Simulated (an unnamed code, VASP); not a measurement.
# CO2 in VASP and in the unnamed code

```xyz
12
Lattice="4.7845 0.0000 0.0000 0.0000 6.3155 0.0000 0.0000 0.0000 5.6789" Properties=species:S:1:pos:R:3 pbc="T T T"
C     2.3923    5.3871    4.2592
C     0.0000    2.2294    4.2592
C     0.0000    4.0862    1.4197
C     2.3923    0.9284    1.4197
O     3.3538    0.9241    0.7586
O     1.4307    0.9241    2.0808
O     3.8230    4.0819    0.7586
O     0.9616    2.2336    4.9203
O     0.9616    4.0819    2.0808
O     3.8230    2.2336    3.5980
O     3.3538    5.3914    3.5980
O     1.4307    5.3914    4.9203
```

Alike in both runs: task relaxation of the atoms; functional r2SCAN; k mesh 5 × 4 × 4; occupations fermi-dirac, width 0.02 eV; no spin polarisation.

|  | VASP | unnamed code |
| --- | --- | --- |
| version | VASP 6.6.1 | unnamed code |
| potentials or method | VASP PAW PBE potentials, release 64 (C, O) | plane-wave PAW, scalar-relativistic |
| plane-wave cutoff (eV) | 520 | 500 |
| valence electrons in the cell | 64 | 64 |

```tsv
	VASP	unnamed code	unnamed code less VASP
gap on the k mesh at the Fermi level, each at its own relaxed structure (eV)	7.27	7.36	+0.092
```

VASP's potentials were made for PBE, not for r2SCAN. The unnamed code's warnings: stress scf threshold loose.

Noted on VASP's run: the standard files for N, O and F lose accuracy on very short bonds.

Run times:

|  | VASP | unnamed code |
| --- | --- | --- |
| wall time | not given | 77 s |
| run on | 4 cores (one MPI rank each) | 1 thread |
| processor | Intel Xeon 6975P-C (Granite Rapids) | Arm Neoverse V2 |
| launch command | `mpirun -np 4 vasp_std > vasp.out` | `dft run input.yaml --threads 1 --pin off --max-ram 3072MiB --backend cpu --events-out ev --progress --plain --runs-dir out` |

Each time is that of a single run on a host shared with other jobs, which can slow it. The unnamed code's time covers its whole relaxation, of 3 steps. The unnamed code was a development build. These times show the scale of the cost.
